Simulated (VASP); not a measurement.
# Cu (P1) in VASP: notebook

Cu is run at these levels: PBE; tasks: single point.

All numbers are computed with VASP 6.6.1; they aren't measurements. Logs are shortened: lines on timing, memory, paths and dates and some standing lists are left out, and cuts for length are marked.

**1. The cell of the first run**

The typed cell holds 4 atoms: a = 3.559 Å, b = 3.543 Å, c = 3.550 Å, α = 89.35°, β = 88.51°, γ = 89.86°.

**2. Single point, PBE**

Contents of INCAR:

```
PREC = Accurate ; ENCUT = 600
EDIFF = 1E-6 ; ISMEAR = -1
SIGMA = 0.05 ; LREAL = F
LASPH = T ; NELM = 120
ALGO = Normal ; ISIF = 2
LWAVE = F ; LCHARG = F
GGA = PE ; NBANDS = 30
GGA_COMPAT = F
```

Contents of KPOINTS:

```
Automatic mesh
0
Gamma
  6 6 6
```

Contents of POSCAR:

```
Cu
1.0
    3.5587270000      0.0040790000      0.0460920000
    0.0040790000      3.5434200000      0.0201210000
    0.0460920000      0.0201210000      3.5500420000
Cu
4
Direct
    0.9897020000      0.9950580000      0.0129630000
    0.0006630000      0.4873230000      0.4906700000
    0.5158560000      0.0142390000      0.5082260000
    0.5153190000      0.4960430000      0.9835800000
```

Potentials or basis: VASP PAW PBE potentials, release 64 (Cu).

Run with:

```console
> cat potpaw_PBE.64/Cu/POTCAR > POTCAR
> mpirun -np 1 vasp_std > vasp.out
```

OUTCAR:

```text
PREC = Accurate
   ENCUT = 600
   EDIFF = 1E-6
   ISMEAR = -1
   LREAL = F
   LASPH = T
   NELM = 120
   ISIF = 2
   GGA = PE

 ion  position               nearest neighbor table
   1  0.990  0.995  0.013-   3 2.41   2 2.45   4 2.45   4 2.45   2 2.46   3 2.49   2 2.53   3 2.56
                             4 2.57   4 2.58   2 2.60   3 2.60
   2  0.001  0.487  0.491-   3 2.41   4 2.43   1 2.45   1 2.46   3 2.48   4 2.53   1 2.53   4 2.53
                             3 2.54   4 2.57   1 2.60   3 2.62
   3  0.516  0.014  0.508-   1 2.41   2 2.41   4 2.41   4 2.48   2 2.48   1 2.49   4 2.51   2 2.54
                             1 2.56   1 2.60   2 2.62   4 2.63
   4  0.515  0.496  0.984-   3 2.41   2 2.43   1 2.45   1 2.45   3 2.48   3 2.51   2 2.53   2 2.53
                             2 2.57   1 2.57   1 2.58   3 2.63

  LATTYP: Found a triclinic cell.
 ALAT       =     3.5503982212
 B/A-ratio  =     1.3974501620
 C/A-ratio  =     1.7551047222
 COS(alpha) =     0.0016711679
 COS(beta)  =     0.5910403933
 COS(gamma) =     0.6969836578

  Lattice vectors:

 A1 = (  -0.0460920000,  -0.0201210000,  -3.5500420000)
 A2 = (   3.5126350000,  -0.0160420000,  -3.5039500000)
 A3 = (  -3.6088980000,  -3.5676200000,  -3.6162550000)

Analysis of symmetry for initial positions (statically):
=====================================================================
 Subroutine PRICEL returns:
 Original cell was already a primitive cell.

 Routine SETGRP: Setting up the symmetry group for a
 triclinic supercell.

 Subroutine GETGRP returns: Found  1 space group operations
 (whereof  1 operations were pure point group operations)
 out of a pool of  2 trial point group operations.

The static configuration has the point symmetry C_1 .

Analysis of symmetry for dynamics (positions and initial velocities):
=====================================================================
 Subroutine PRICEL returns:
 Original cell was already a primitive cell.

 Routine SETGRP: Setting up the symmetry group for a
 triclinic supercell.

 Subroutine GETGRP returns: Found  1 space group operations
 (whereof  1 operations were pure point group operations)
 out of a pool of  2 trial point group operations.

The dynamic configuration has the point symmetry C_1 .

 Subroutine INISYM returns: Found  1 space group operations
 (whereof  1 operations are pure point group operations),
 and found     1 'primitive' translations

----------------------------------------------------------------------------------------

                                     Primitive cell

  volume of cell :      44.7572

  direct lattice vectors                    reciprocal lattice vectors
     3.558727000  0.004079000  0.046092000     0.281046943 -0.000302816 -0.003647259
     0.004079000  3.543420000  0.020121000    -0.000302816  0.282222638 -0.001595656
     0.046092000  0.020121000  3.550042000    -0.003647259 -0.001595656  0.281743206

  length of vectors
     3.559027813  3.543479475  3.550398221     0.281070771  0.282227312  0.281771331

  position of ions in fractional coordinates (direct lattice)
     0.989702000  0.995058000  0.012963000
     0.000663000  0.487323000  0.490670000
     0.515856000  0.014239000  0.508226000
     0.515319000  0.496043000  0.983580000

  ion indices of the primitive-cell ions
   primitive index   ion index
                 1           1
                 2           2
                 3           3
                 4           4

----------------------------------------------------------------------------------------

 KPOINTS: Automatic mesh

Automatic generation of k-mesh.
 Grid dimensions read from file:
 generate k-points for:    6    6    6

 Generating k-lattice:

  Cartesian coordinates                     Fractional coordinates (reciprocal lattice)
     0.046841157 -0.000050469 -0.000607877     0.166666667 -0.000000000  0.000000000
    -0.000050469  0.047037106 -0.000265943    -0.000000000  0.166666667 -0.000000000
    -0.000607877 -0.000265943  0.046957201     0.000000000  0.000000000  0.166666667

  Length of vectors
     0.046845129  0.047037885  0.046961888

  Shift w.r.t. Gamma in fractional coordinates (k-lattice)
     0.000000000  0.000000000  0.000000000

 Subroutine IBZKPT returns following result:
 ===========================================

 Found    112 irreducible k-points:

 Following reciprocal coordinates:
            Coordinates               Weight
  0.000000  0.000000  0.000000      1.000000
  0.166667 -0.000000  0.000000      2.000000
  0.333333 -0.000000  0.000000      2.000000
  0.500000 -0.000000  0.000000      1.000000
  0.000000  0.166667 -0.000000      2.000000
  0.166667  0.166667 -0.000000      2.000000
[... 16 lines left out ...]
  0.333333 -0.000000  0.166667      2.000000
  0.500000 -0.000000  0.166667      2.000000
 [... further k-points ...]
   k-points           NKPTS =    112   k-points in BZ     NKDIM =    112   number of bands    NBANDS=     30
   number of dos      NEDOS =    301   number of ions     NIONS =      4
   total plane-waves  NPLWV =  21952
   dimension x,y,z NGX =    28 NGY =   28 NGZ =   28
   dimension x,y,z NGXF=    56 NGYF=   56 NGZF=   56
   ions per type =               4
   NGX,Y,Z   is equivalent  to a cutoff of  13.08, 13.14, 13.11 a.u.
   NGXF,Y,Z  is equivalent  to a cutoff of  26.16, 26.27, 26.22 a.u.
 SYSTEM =  unknown system
   PREC   = accura    normal or accurate (medium, high low for compatibility)
   ISTART =      0    job   : 0-new  1-cont  2-samecut
   ICHARG =      2    charge: 1-file 2-atom 10-const
   ISPIN  =      1    spin polarized calculation?
   LNONCOLLINEAR =      F non collinear calculations
   LSORBIT =      F    spin-orbit coupling
   LASPH  =      T    aspherical Exc in radial PAW
   ENCUT  =  600.0 eV  44.10 Ry    6.64 a.u.   7.11  7.08  7.09*2*pi/ulx,y,z
   NELM   =    120;   NELMIN=  2; NELMDL= -5     # of ELM steps
   EDIFF  = 0.1E-05   stopping-criterion for ELM
   LREAL  =      F    real-space projection
   EDIFFG = 0.1E-04   stopping-criterion for IOM
   NSW    =      0    number of steps for IOM
   IBRION =     -1    ionic relax: 0-MD 1-quasi-New 2-CG
   NFREE  =      0    steps in history (QN), initial steepest desc. (CG)
   ISIF   =      2    stress and relaxation
   ISYM   =      2    0-nonsym 1-usesym 2-fastsym
   POTIM  = 0.5000    time-step for ionic-motion
   TEBEG  =    0.0;   TEEND  =   0.0 temperature during run
   PSTRESS=    0.0 pullay stress
   NELECT =      44.0000    total number of electrons
   NUPDOWN=      -1.0000    fix difference up-down
   EMIN   =  10.00;   EMAX   =-10.00  energy-range for DOS
   EFERMI =   0.00;   METHOD = LEGACY
   ISMEAR =    -1;   SIGMA  =   0.05  broadening in eV -4-tet -1-fermi 0-gaus
   EFERMI_NEDOS =   21; number of points for ismear=-14 and -15
   IALGO  =     38    algorithm
   IMIX   =      4    mixing-type and parameters
     AMIX     =   0.40;   BMIX     =  1.00
     AMIX_MAG =   1.60;   BMIX_MAG =  1.00
  volume/ion in A,a.u.               =      11.19        75.51
  Fermi-wavevector in a.u.,A,eV,Ry     =   1.627813  3.076121 36.052399  2.649777
  Thomas-Fermi vector in A             =   2.720547
   LORBIT       =      0    0 simple, 1 ext, 2 COOP (PROOUT), +10 PAW based schemes
   GGA     = PE    functional components
   LHFCALC =     F    Hartree Fock is set to
   AEXX    =    0.0000 exact exchange contribution
   IVDW    =     0    specifies the selected vdW correction
   LEPSILON=     F    determine dielectric tensor
   LRPA    =     F    only Hartree local field effects (RPA)
 non-spin polarized calculation
  energy-cutoff  :      600.00
  volume of cell :       44.76
 maximum number of plane-waves:      1511
   NGX = 15   NGY = 15   NGZ = 15

 number of electron      43.9999997 magnetization

 Free energy of the ion-electron system (eV)
  ---------------------------------------------------
  ext. energy  EPLUGINS =         0.00000000
  ---------------------------------------------------
  free energy    TOTEN  =       -14.66172917 eV

  energy without entropy =      -14.64560753  energy(sigma->0) =      -14.65366835

 E-fermi :   8.3064     XC(G=0): -13.0365

 val. band max:        8.3035454306   @ k =   0.1667  -0.3333   0.3333
 cond. band min:       8.3099868758   @ k =   0.3333  -0.3333   0.1667
 fundamental gap:      0.0064414452
 Fermi energy:         8.3063854877

 k-point     1 :       0.0000    0.0000    0.0000
  band No.  band energies     occupation
      1      -1.4962      2.00000
      2       3.0485      2.00000
      3       3.0575      2.00000
      4       3.0626      2.00000
      5       3.5370      2.00000
      6       3.5501      2.00000
[... 22 lines left out ...]
     29      21.6545      0.00000
     30      21.8323      0.00000

 k-point     2 :       0.1667   -0.0000    0.0000
  band No.  band energies     occupation
      1      -1.1490      2.00000
      2       3.0346      2.00000
      3       3.2135      2.00000
      4       3.2194      2.00000
      5       3.6184      2.00000
      6       3.6521      2.00000
[... 22 lines left out ...]
     29      20.0454      0.00000
     30      20.6231      0.00000

 k-point     3 :       0.3333   -0.0000    0.0000
  band No.  band energies     occupation
      1      -0.1457      2.00000
      2       2.6629      2.00000
      3       3.5837      2.00000
      4       3.5922      2.00000
      5       3.8679      2.00000
      6       3.9579      2.00000
[... 22 lines left out ...]
     29      18.7644      0.00000
     30      18.8455      0.00000

 k-point     4 :       0.5000   -0.0000    0.0000
  band No.  band energies     occupation
      1       1.2134      2.00000
      2       1.4822      2.00000
      3       3.8197      2.00000
      4       3.8257      2.00000
      5       4.1259      2.00000
      6       4.3364      2.00000
[... 22 lines left out ...]
     29      17.6495      0.00000
     30      17.6720      0.00000

 k-point     5 :       0.0000    0.1667   -0.0000
  band No.  band energies     occupation
      1      -1.1456      2.00000
      2       3.0440      2.00000
      3       3.2139      2.00000
      4       3.2162      2.00000
      5       3.6310      2.00000
      6       3.6521      2.00000
[... 22 lines left out ...]
     29      20.0406      0.00000
     30      20.5963      0.00000
[... 526 lines left out ...]
     29      20.0110      0.00000
     30      20.7813      0.00000

 k-point    22 :       0.1667   -0.0000    0.1667
  band No.  band energies     occupation
      1      -0.8249      2.00000
      2       3.2142      2.00000
      3       3.2281      2.00000
      4       3.3486      2.00000
      5       3.6970      2.00000
      6       3.7150      2.00000
[... 22 lines left out ...]
     29      20.3304      0.00000
     30      20.6980      0.00000

 k-point    23 :       0.3333   -0.0000    0.1667
  band No.  band energies     occupation
      1       0.1404      2.00000
      2       2.9098      2.00000
      3       3.6487      2.00000
      4       3.6899      2.00000
      5       3.9204      2.00000
      6       3.9469      2.00000
[... 22 lines left out ...]
     29      19.2205      0.00000
     30      21.8458      0.00000

 k-point    24 :       0.5000   -0.0000    0.1667
  band No.  band energies     occupation
      1       1.4905      2.00000
      2       1.7622      2.00000
      3       3.9233      2.00000
      4       3.9635      2.00000
      5       4.1427      2.00000
      6       4.3027      2.00000
[... 22 lines left out ...]
     29      19.9638      0.00000
     30      20.6613      0.00000

 [... further k-points ...]

------------------------ aborting loop because EDIFF is reached ----------------------------------------

  FORCE on cell =-STRESS in cart. coord.  units (eV):
  Direction    XX          YY          ZZ          XY          YZ          ZX
  --------------------------------------------------------------------------------------
  -------------------------------------------------------------------------------------
  Total        3.6501068      3.8105833      3.7491590      0.0613472     -0.0765268     -0.6771042
  in kB      130.6630734    136.4076610    134.2088506      2.1960494     -2.7394354    -24.2383370
  external PRESSURE =     133.7598617 kB  Pullay stress =       0.0000000 kB

 VOLUME and BASIS-vectors are now :
 -----------------------------------------------------------------------------
  energy-cutoff  :      600.00
  volume of cell :       44.76
      direct lattice vectors                 reciprocal lattice vectors
     3.558727000  0.004079000  0.046092000     0.281046943 -0.000302816 -0.003647259
     0.004079000  3.543420000  0.020121000    -0.000302816  0.282222638 -0.001595656
     0.046092000  0.020121000  3.550042000    -0.003647259 -0.001595656  0.281743206

 POSITION                                       TOTAL-FORCE (eV/Angst)
 -----------------------------------------------------------------------------------
      3.52674      3.53021      0.11166         0.809960     -0.124899     -0.455996
      0.02696      1.73667      1.75174         0.534378      0.528234      0.182582
      1.85927      0.06278      1.82829        -0.697848     -0.690704     -0.229712
      1.88124      1.77958      3.52548        -0.646490      0.287369      0.503126
 -----------------------------------------------------------------------------------
    total drift:                               -0.000171     -0.001131     -0.000360

  FREE ENERGIE OF THE ION-ELECTRON SYSTEM (eV)
  ---------------------------------------------------
  free  energy   TOTEN  =       -14.6617291693 eV

  energy  without entropy=      -14.6456075288  energy(sigma->0) =      -14.65366835
```

It took 1.9 min on 1 thread of Intel Xeon 8481C, shared host; peak memory 0.25 GiB.

What came out:

```
Free energy            : -14.6617 eV
Pressure               : 13.4 GPa
Largest force          : 1.008 eV/Å
Band gap on the k mesh : zero (bands 22 and 23 overlap by 2.46 eV)
```

Forces on the atoms (eV/Å):
```
Cu   0.810 -0.125 -0.456
Cu   0.534  0.528  0.183
Cu  -0.698 -0.691 -0.230
Cu  -0.646  0.287  0.503
```

Levels at points of the mesh, in eV from the Fermi level:
| k point | band 20 | band 21 | band 22 | band 23 | band 24 | band 25 |
| --- | --- | --- | --- | --- | --- | --- |
| (0.00, 0.00, 0.00) | -1.57 | -1.55 | 1.42 | 1.48 | 1.51 | 7.39 |
| (0.50, 0.00, 0.00) | -1.97 | -1.56 | -1.55 | 6.10 | 6.12 | 6.58 |
| (0.00, 0.50, 0.00) | -1.98 | -1.57 | -1.57 | 6.11 | 6.18 | 6.56 |
| (0.50, 0.50, 0.00) | -2.18 | -0.42 | -0.34 | -0.30 | -0.22 | 9.62 |
| (0.00, 0.00, 0.50) | -2.02 | -1.56 | -1.56 | 6.27 | 6.36 | 6.41 |
| (0.50, 0.00, 0.50) | -2.18 | -0.53 | -0.41 | -0.28 | -0.08 | 9.56 |
| (0.00, 0.50, 0.50) | -2.18 | -0.41 | -0.34 | -0.32 | -0.17 | 9.52 |
| (0.50, 0.50, 0.50) | -1.70 | -1.29 | -1.24 | -1.04 | -0.96 | 3.71 |

Caveat: the cell stands under pressure; forces of over 1 eV/Å act on the atoms, so gaps and moduli don't describe the material at rest.

(Continued in part 2 of 2.)
